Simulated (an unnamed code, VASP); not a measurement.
# Two plane-wave programs on Ge2F3

```xyz
5
Lattice="2.6880 -4.0656 0.0000 2.6880 4.0656 0.0000 0.0000 0.0000 3.4718" Properties=species:S:1:pos:R:3 pbc="T T T"
Ge    1.3440    2.0328    0.0000
Ge    1.3440   -2.0328    0.0000
F     2.6880   -1.2571    1.7359
F     2.6880    1.2571    1.7359
F     0.0000    0.0000    1.7359
```

Alike in both runs: task relaxation of cell and atoms; functional PBE; k mesh 4 × 4 × 6; occupations gaussian, width 0.1 eV; no spin polarisation.

|  | VASP | unnamed code |
| --- | --- | --- |
| version | VASP 6.6.1 | unnamed code |
| potentials or method | VASP PAW PBE potentials, release 64 (Ge_d, F) | scalar-relativistic, plane waves, PAW |
| plane-wave cutoff (eV) | 600 | 420 |
| valence electrons in the cell | 49 | 49 |

The unnamed code gave:

```
gap on the k mesh at the Fermi level, each at its own relaxed structure (eV)  : none
relaxed volume (Å³/atom)                                                      : 15.44
relaxed length of the cell vector where the two differ most in proportion (Å) : 4.911
```

Task: What did VASP give for the same quantities?

Result: gap on the k mesh at the Fermi level, each at its own relaxed structure (eV): none; relaxed volume (Å³/atom): 15.39; relaxed length of the cell vector where the two differ most in proportion (Å): 4.894.

A gap of «none» marks a metal or a gap that the smearing closes.

Cost of the runs:

- unnamed code: 21 s of wall time on 1 thread of an Arm Neoverse V1, started by `dft run input.yaml --threads 1 --pin off --max-ram 2560MiB --backend cpu --events-out ev --progress --plain --runs-dir out`.

Each run was timed once on a host shared with other jobs, which can slow it. The unnamed code's time covers its whole relaxation, of 5 steps. The unnamed code was a development build. These times show the scale of the cost.
